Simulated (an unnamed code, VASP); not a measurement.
## MgCd3Se4 in VASP and in the unnamed code

```
Mg Cd Se
1.0
     4.14906    0.00000    0.00000
     0.00000    4.14906    0.00000
     0.00000    0.00000   11.73531
Mg Cd Se
1 3 4
Direct
  0.50000 0.50000 0.50000
  0.00000 0.00000 0.75000
  0.50000 0.50000 0.00000
  0.00000 0.00000 0.25000
  0.50000 0.00000 0.12500
  0.00000 0.50000 0.37500
  0.50000 0.00000 0.62500
  0.00000 0.50000 0.87500
```

Alike in both runs: task single point; functional PBE; k mesh 4 × 4 × 2; occupations gaussian, width 0.1 eV; no spin polarisation.

```csv
,VASP,unnamed code
version,VASP 6.6.1,unnamed code
potentials or method,"VASP PAW PBE potentials, release 64 (Mg, Cd, Se)","scalar-relativistic, plane waves, PAW"
plane-wave cutoff (eV),520,420
valence electrons in the cell,62,134
```

```csv
,VASP,unnamed code,unnamed code less VASP
gap on the k mesh at the Fermi level (eV),1.25,1.24,-0.005
least direct gap on the mesh (eV),1.25,1.24,-0.005
pressure (GPa),9.3,8.9,-0.38
"traceless stress, the component that is largest in VASP (GPa)",-0.21,-0.21,+0.002
rms of the force components (eV/Å),0.250,0.233,-0.0167
```

Atom by atom the forces differ by 0.017 eV/Å (rms over components). VASP's potentials hold 62 valence electrons a cell and the unnamed code's 134, so a difference there can come from the potentials and not from the codes.

Cost of the runs:

- unnamed code: 15 s of wall time on 1 thread of an Arm Neoverse V1, started by `dft run input.yaml --threads 1 --pin off --max-ram 2560MiB --backend cpu --events-out ev --progress --plain --runs-dir out`.

Each run was timed once on a host shared with other jobs, which can slow it. A time includes anything else that the run computed. The unnamed code was a development build. These times show the scale of the cost.
